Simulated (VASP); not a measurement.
Here is a VASP 6.6.1 calculation.

Contents of INCAR:

```
SYSTEM = HgSe
  PREC = Accurate
  ENCUT = 400
  EDIFF = 1E-6
  ISMEAR = -1
  SIGMA = 0.02
  LREAL = .FALSE.
  LASPH = .TRUE.
  NELM = 120
  ALGO = Normal
  ISIF = 2
  LWAVE = .FALSE.
  LCHARG = .TRUE.
  LDIPOL = .TRUE.
  IDIPOL = 3
  DIPOL = 0.5 0.5 0.333
  GGA = PS
  LELF = .TRUE.
  LVHAR = .TRUE.
  LVACPOTAV = .TRUE.
  NBANDS = 16
  GGA_COMPAT = .FALSE.
  NELMDL = -8
```

Contents of KPOINTS:

```
regular mesh
0
G
  6 6 1
  0 0 0
```

Contents of POSCAR:

```
HgSe
1.0
    4.3908415902      0.0000000000      0.0000000000
   -2.1954207951      3.8025803611      0.0000000000
    0.0000000000      0.0000000000     24.6000000000
Hg Se
1 1
Direct
    0.3333333333      0.6666666667      0.3266571786
    0.6666666667      0.3333333333      0.3400094881
```

Potentials or basis: VASP PAW PBE potentials, release 64 (Hg, Se).

The run is started by

```sh
$ cat potpaw_PBE.64/Hg/POTCAR potpaw_PBE.64/Se/POTCAR > POTCAR
$ mpirun -np 1 vasp_std > vasp.out
```

(1) Predict the largest force.

(2) Estimate the band gap on the k mesh.

Answers

(1) 0.020 eV/Å.

(2) zero (filled and empty bands touch).

Caveat: the PAW data sets were made with another functional, which shifts forces and pressure a little; spin-orbit coupling is left out, which moves the levels of the heavy elements.

Time and hardware: the PBEsol single point behind this (2 atoms in its input) took 64 s of wall time on one MPI rank of Intel Xeon 8481C. The host was shared with other jobs.
